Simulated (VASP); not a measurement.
# V3RuN (Pm-3m) in VASP: single point with PBE

Aim: the single point of V3RuN with PBE.

Program: VASP 6.6.1. These are calculated values, not measurements. Logs are shortened: lines on timing, memory, paths and dates and some standing lists are left out, and cuts for length are marked.

### 1 The cell of the first run

Symmetry: Pm-3m, No. 221, cubic system. The conventional cell has a = 3.913 Å, b = 3.913 Å, c = 3.913 Å, α = 90.00°, β = 90.00°, γ = 90.00°. Within 3.6 Å of Ru (site symmetry m-3m) lie 12 V at 2.77 Å and 8 N at 3.39 Å. Within 2.6 Å of V (site symmetry 4/mmm) lie 2 N at 1.96 Å. N (site symmetry m-3m) has 6 V at 1.96 Å within 2.6 Å.

### 2 Single point, PBE

Input file INCAR:

```
PREC     = Accurate       # precision mode
ENCUT    = 600            # plane-wave cutoff, eV
EDIFF    = 1E-6           # SCF threshold, eV
ISMEAR   = -1             # smearing method
SIGMA    = 0.1            # smearing width, eV
LREAL    = F              # projectors in reciprocal space
LASPH    = T              # aspherical terms in the spheres
NELM     = 120            # most SCF steps
ALGO     = Normal         # electronic algorithm
ISIF     = 2              # what is computed and relaxed
LWAVE    = F              # write WAVECAR
LCHARG   = F              # write CHGCAR
GGA      = PE             # functional
NBANDS   = 37             # bands
GGA_COMPAT= F
```

Input file KPOINTS:

```
regular mesh
0
Gamma
  5 5 5
```

Input file POSCAR:

```
V3RuN
1.0
    3.9131483848      0.0000000000      0.0000000000
    0.0000000000      3.9131483848      0.0000000000
    0.0000000000      0.0000000000      3.9131483848
Ru V N
1 3 1
Direct
    0.0000000000      0.0000000000      0.0000000000
    0.0000000000      0.5000000000      0.5000000000
    0.5000000000      0.0000000000      0.5000000000
    0.5000000000      0.5000000000      0.0000000000
    0.5000000000      0.5000000000      0.5000000000
```

Potentials or basis: VASP PAW PBE potentials, release 64 (Ru_pv, V_sv, N).

Launch:

```console
$ cat potpaw_PBE.64/Ru_pv/POTCAR potpaw_PBE.64/V_sv/POTCAR potpaw_PBE.64/N/POTCAR > POTCAR
$ mpirun -np 1 vasp_std > vasp.out
```

OUTCAR:

```text
PREC = Accurate
   ENCUT = 600
   EDIFF = 1E-6
   ISMEAR = -1
   LREAL = F
   LASPH = T
   NELM = 120
   ISIF = 2
   GGA = PE

 ion  position               nearest neighbor table
   1  0.000  0.000  0.000-   2 2.77   3 2.77   4 2.77   2 2.77   3 2.77   2 2.77   4 2.77   2 2.77
                             3 2.77   4 2.77   3 2.77   4 2.77
   2  0.000  0.500  0.500-   5 1.96   5 1.96   4 2.77   1 2.77   1 2.77   4 2.77   1 2.77   3 2.77
                             1 2.77   3 2.77   4 2.77   3 2.77   4 2.77   3 2.77
   3  0.500  0.000  0.500-   5 1.96   5 1.96   4 2.77   1 2.77   1 2.77   4 2.77   2 2.77   4 2.77
                             2 2.77   4 2.77   1 2.77   2 2.77   1 2.77   2 2.77
   4  0.500  0.500  0.000-   5 1.96   5 1.96   3 2.77   1 2.77   2 2.77   3 2.77   2 2.77   1 2.77
                             3 2.77   3 2.77   1 2.77   2 2.77   2 2.77   1 2.77
   5  0.500  0.500  0.500-   2 1.96   3 1.96   4 1.96   4 1.96   3 1.96   2 1.96

  LATTYP: Found a simple cubic cell.
 ALAT       =     3.9131483848

  Lattice vectors:

 A1 = (   3.9131483848,   0.0000000000,   0.0000000000)
 A2 = (   0.0000000000,   3.9131483848,   0.0000000000)
 A3 = (   0.0000000000,   0.0000000000,   3.9131483848)

Analysis of symmetry for initial positions (statically):
=====================================================================
 Subroutine PRICEL returns:
 Original cell was already a primitive cell.

 Routine SETGRP: Setting up the symmetry group for a
 simple cubic supercell.

 Subroutine GETGRP returns: Found 48 space group operations
 (whereof 48 operations were pure point group operations)
 out of a pool of 48 trial point group operations.

The static configuration has the point symmetry O_h .

Analysis of symmetry for dynamics (positions and initial velocities):
=====================================================================
 Subroutine PRICEL returns:
 Original cell was already a primitive cell.

 Routine SETGRP: Setting up the symmetry group for a
 simple cubic supercell.

 Subroutine GETGRP returns: Found 48 space group operations
 (whereof 48 operations were pure point group operations)
 out of a pool of 48 trial point group operations.

The dynamic configuration has the point symmetry O_h .

 Subroutine INISYM returns: Found 48 space group operations
 (whereof 48 operations are pure point group operations),
 and found     1 'primitive' translations
[... 84 lines left out ...]
   ENCUT  =  600.0 eV  44.10 Ry    6.64 a.u.   7.82  7.82  7.82*2*pi/ulx,y,z
   NELM   =    120;   NELMIN=  2; NELMDL= -5     # of ELM steps
   EDIFF  = 0.1E-05   stopping-criterion for ELM
   LREAL  =      F    real-space projection
   EDIFFG = 0.1E-04   stopping-criterion for IOM
   NSW    =      0    number of steps for IOM
   IBRION =     -1    ionic relax: 0-MD 1-quasi-New 2-CG
   NFREE  =      0    steps in history (QN), initial steepest desc. (CG)
   ISIF   =      2    stress and relaxation
   ISYM   =      2    0-nonsym 1-usesym 2-fastsym
   POTIM  = 0.5000    time-step for ionic-motion
   TEBEG  =    0.0;   TEEND  =   0.0 temperature during run
   PSTRESS=    0.0 pullay stress
   NELECT =      58.0000    total number of electrons
   NUPDOWN=      -1.0000    fix difference up-down
   EMIN   =  10.00;   EMAX   =-10.00  energy-range for DOS
   EFERMI =   0.00;   METHOD = LEGACY
   ISMEAR =    -1;   SIGMA  =   0.10  broadening in eV -4-tet -1-fermi 0-gaus
   EFERMI_NEDOS =   21; number of points for ismear=-14 and -15
   IALGO  =     38    algorithm
   IMIX   =      4    mixing-type and parameters
     AMIX     =   0.40;   BMIX     =  1.00
     AMIX_MAG =   1.60;   BMIX_MAG =  1.00
  volume/ion in A,a.u.               =      11.98        80.87
  Fermi-wavevector in a.u.,A,eV,Ry     =   1.619414  3.060248 35.681295  2.622501
  Thomas-Fermi vector in A             =   2.713519
   LORBIT       =      0    0 simple, 1 ext, 2 COOP (PROOUT), +10 PAW based schemes
   GGA     = PE    functional components
   LHFCALC =     F    Hartree Fock is set to
   AEXX    =    0.0000 exact exchange contribution
   IVDW    =     0    specifies the selected vdW correction
   LEPSILON=     F    determine dielectric tensor
   LRPA    =     F    only Hartree local field effects (RPA)
 non-spin polarized calculation
  energy-cutoff  :      600.00
  volume of cell :       59.92
 maximum number of plane-waves:      2007
 NGX is ok and might be reduce to    32

 number of electron      58.0000033 magnetization

 Free energy of the ion-electron system (eV)
  ---------------------------------------------------
  ext. energy  EPLUGINS =         0.00000000
  ---------------------------------------------------
  free energy    TOTEN  =       -47.46664880 eV

  energy without entropy =      -47.30346007  energy(sigma->0) =      -47.38505443

 E-fermi :  10.4587     XC(G=0): -13.1939

 val. band max:       10.4185183018   @ k =   0.4000   0.0000   0.0000
 cond. band min:      10.4602170339   @ k =   0.4000   0.4000   0.4000
 fundamental gap:      0.0416987321
 Fermi energy:        10.4587389390

 k-point     1 :       0.0000    0.0000    0.0000
  band No.  band energies     occupation
      1     -53.9383      2.00000
      2     -53.8074      2.00000
      3     -53.8074      2.00000
      4     -31.7672      2.00000
      5     -31.7672      2.00000
      6     -31.7672      2.00000
[... 389 lines left out ...]
     36      12.7503      0.00000
     37      12.9336      0.00000

------------------------ aborting loop because EDIFF is reached ----------------------------------------

  FORCE on cell =-STRESS in cart. coord.  units (eV):
  Direction    XX          YY          ZZ          XY          YZ          ZX
  --------------------------------------------------------------------------------------
  -------------------------------------------------------------------------------------
  Total        0.1807825      0.1807825      0.1807825      0.0000000     -0.0000000      0.0000000
  in kB        4.8337930      4.8337930      4.8337930      0.0000000     -0.0000000      0.0000000
  external PRESSURE =       4.8337930 kB  Pullay stress =       0.0000000 kB

 VOLUME and BASIS-vectors are now :
 -----------------------------------------------------------------------------
  energy-cutoff  :      600.00
  volume of cell :       59.92
      direct lattice vectors                 reciprocal lattice vectors
     3.913148385  0.000000000  0.000000000     0.255548704  0.000000000  0.000000000
     0.000000000  3.913148385  0.000000000     0.000000000  0.255548704  0.000000000
     0.000000000  0.000000000  3.913148385     0.000000000  0.000000000  0.255548704

 POSITION                                       TOTAL-FORCE (eV/Angst)
 -----------------------------------------------------------------------------------
      0.00000      0.00000      0.00000         0.000000      0.000000      0.000000
      0.00000      1.95657      1.95657         0.000000      0.000000      0.000000
      1.95657      0.00000      1.95657         0.000000      0.000000      0.000000
      1.95657      1.95657      0.00000         0.000000      0.000000      0.000000
      1.95657      1.95657      1.95657         0.000000      0.000000      0.000000
 -----------------------------------------------------------------------------------
    total drift:                                0.000000     -0.000000     -0.000000

  FREE ENERGIE OF THE ION-ELECTRON SYSTEM (eV)
  ---------------------------------------------------
  free  energy   TOTEN  =       -47.4666487961 eV

  energy  without entropy=      -47.3034600703  energy(sigma->0) =      -47.38505443
```

OSZICAR:

```text
N       E                     dE             d eps       ncg     rms          rms(c)
DAV:   1     0.894926558059E+03    0.89493E+03   -0.36868E+04   756   0.198E+03
DAV:   2     0.498632894370E+01   -0.88994E+03   -0.87126E+03   750   0.619E+02
DAV:   3    -0.559328240404E+02   -0.60919E+02   -0.59360E+02   979   0.161E+02
DAV:   4    -0.575268498571E+02   -0.15940E+01   -0.15842E+01   928   0.253E+01
DAV:   5    -0.575479718526E+02   -0.21122E-01   -0.21109E-01   856   0.315E+00    0.433E+01
DAV:   6    -0.549188107965E+02    0.26292E+01   -0.12670E+02   897   0.650E+01    0.272E+01
DAV:   7    -0.513725537412E+02    0.35463E+01   -0.70283E+01   892   0.787E+01    0.186E+01
DAV:   8    -0.478670931516E+02    0.35055E+01   -0.10166E+01   831   0.187E+01    0.833E+00
DAV:   9    -0.474889501990E+02    0.37814E+00   -0.25167E+00   888   0.875E+00    0.219E+00
DAV:  10    -0.474716999577E+02    0.17250E-01   -0.20388E-01   874   0.275E+00    0.124E+00
DAV:  11    -0.474668144521E+02    0.48855E-02   -0.26095E-02   880   0.898E-01    0.236E-01
DAV:  12    -0.474667581583E+02    0.56294E-04   -0.28569E-03   919   0.363E-01    0.134E-01
DAV:  13    -0.474666572169E+02    0.10094E-03   -0.41742E-04   948   0.135E-01    0.267E-02
DAV:  14    -0.474666486789E+02    0.85380E-05   -0.32262E-05   929   0.405E-02    0.309E-03
DAV:  15    -0.474666487961E+02   -0.11725E-06   -0.18874E-06   687   0.864E-03
   1 F= -.47466649E+02 E0= -.47385054E+02  d E =-.163189E+00
```

stdout:

```text
POSCAR found type information on POSCAR RuV N
 POSCAR found :  3 types and       5 ions
 scaLAPACK will be used
 LDA part: xc-table for (Slater+PW92), standard interpolation
 POSCAR, INCAR and KPOINTS ok, starting setup
 FFT: planning ... GRIDC
 FFT: planning ... GRID_SOFT
 FFT: planning ... GRID
 WAVECAR not read
 entering main loop
```

Wall time 28 s (1 thread of Intel Xeon 8481C, shared host); peak memory 0.18 GiB.

What came out:

```yaml
Free_energy: -47.4666 eV
Pressure: 0.5 GPa
Band_gap_on_the_k_mesh: zero (bands 29 and 30 overlap by 1.22 eV)
```

Levels at points of the mesh, in eV from the Fermi level:
```tsv
k point	band 27	band 28	band 29	band 30	band 31	band 32
(0.00, 0.00, 0.00)	-0.71	-0.71	0.98	0.98	1.98	1.98
```

Caveat: the run has no spin polarisation. With open d or f shells a metallic result of PBE can be an artefact of self-interaction; +U or a hybrid may open a gap.

The gap in the log of VASP goes by the Fermi energy; the results here count the filled bands.